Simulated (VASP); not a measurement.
A run of VASP 6.6.1 is set up as follows.

INCAR

```
SYSTEM = N
  PREC = Accurate
  ENCUT = 600
  EDIFF = 1E-6
  ISMEAR = 0
  SIGMA = 0.02
  LREAL = .FALSE.
  LASPH = .TRUE.
  NELM = 100
  ALGO = Normal
  ISIF = 3
  LWAVE = .FALSE.
  LCHARG = .FALSE.
  GGA = PS
  IBRION = 2
  NSW = 100
  EDIFFG = -0.005
```

File KPOINTS:

```
Automatic mesh
0
G
  6 6 4
  0 0 0
```

The input POSCAR:

```
N
1.0
    4.3671061469      0.0000000000      0.0000000000
   -2.1835530735      3.7820248642      0.0000000000
    0.0000000000      0.0000000000      7.4218857133
N
4
Direct
    0.3333333333      0.6666666667      0.3241073548
    0.3333333333      0.6666666667      0.1758926452
    0.6666666667      0.3333333333      0.8241073548
    0.6666666667      0.3333333333      0.6758926452
```

Potentials or basis: VASP PAW PBE potentials, release 64 (N).

Launch:

```bash
$ cat potpaw_PBE.64/N/POTCAR > POTCAR
$ mpirun -np 1 vasp_std > vasp.out
```

Problem. Estimate the relaxed volume.

Solution. 26.70 Å³/atom.

Problem. Estimate the relaxed cell.

Solution. a = 4.225 Å, b = 4.225 Å, c = 6.909 Å, α = 90.00°, β = 90.00°, γ = 120.00°.

Forces on the atoms (eV/Å):
```
N    0.000  0.000 -0.003
N    0.000  0.000  0.003
N    0.000  0.000 -0.003
N    0.000  0.000  0.003
```

Caveat: the standard files for N, O and F lose accuracy on very short bonds; this functional lacks dispersion, which holds the molecules together, so the pressure and a relaxed volume are unreliable; the PAW data sets were made with another functional, which shifts forces and pressure a little.

Run time: the PBEsol cell relaxation behind this (4 atoms in its input) took 5 min (wall time) on one MPI rank of AMD EPYC 9R45 (Zen 5). The host was shared, so the time is rough.
